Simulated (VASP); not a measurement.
Input of a VASP 6.6.1 run:

INCAR

```
ALGO     = Normal         # electronic algorithm
EDIFF    = 1E-6           # SCF threshold, eV
ENCUT    = 500            # plane-wave cutoff, eV
GGA      = PE             # functional
GGA_COMPAT= False        
ISIF     = 2              # what is computed and relaxed
ISMEAR   = 0              # smearing method
LASPH    = True           # aspherical terms in the spheres
LCHARG   = False          # write CHGCAR
LREAL    = False          # projectors in reciprocal space
LWAVE    = False          # write WAVECAR
NBANDS   = 48             # bands
NELM     = 120            # most SCF steps
PREC     = Accurate       # precision mode
SIGMA    = 0.2            # smearing width, eV
```

The input KPOINTS:

```
k-points
0
Gamma
  6 6 4
```

POSCAR

```
Nb2Te6Mo
1.0
    6.2677079203      0.0000000289      0.0000000000
   -3.1338539851      5.4279942680      0.0000000000
    0.0000000000      0.0000000000      7.8393761000
Nb Te Mo
2 6 1
Direct
    0.3333333333      0.6666666667      0.0000000000
    0.6666666667      0.3333333333      0.0000000000
    0.6709380000      1.0000000000      0.7639830000
    0.3290620000      0.3290620000      0.7639830000
    1.0000000000      0.6709380000      0.7639830000
    0.3290620000      1.0000000000      0.2360170000
    1.0000000000      0.3290620000      0.2360170000
    0.6709380000      0.6709380000      0.2360170000
    0.0000000000      0.0000000000      0.0000000000
```

Potentials or basis: VASP PAW PBE potentials, release 64 (Nb_sv, Te, Mo_sv).

Command:

```bash
$ cat potpaw_PBE.64/Nb_sv/POTCAR potpaw_PBE.64/Te/POTCAR potpaw_PBE.64/Mo_sv/POTCAR > POTCAR
$ mpirun -np 1 vasp_std > vasp.out
```

Question: Estimate the largest force.

Answer: 0.014 eV/Å.

Question: Estimate the band gap on the k mesh.

Answer: Zero (bands 38 and 39 overlap by 1.49 eV).

Forces on the atoms (eV/Å):
```
Nb   0.000  0.000  0.000
Nb   0.000  0.000  0.000
Te  -0.008  0.000 -0.011
Te   0.004  0.007 -0.011
Te   0.004 -0.007 -0.011
Te   0.008  0.000  0.011
Te  -0.004  0.007  0.011
Te  -0.004 -0.007  0.011
Mo   0.000  0.000  0.000
```

Caveat: spin-orbit coupling is left out, which moves the levels of the heavy elements.

Timing: the PBE single point behind this (9 atoms in its input) took 13 min of wall time on one MPI rank of virtual AMD Turin. The host was shared with other jobs, which can slow a run.
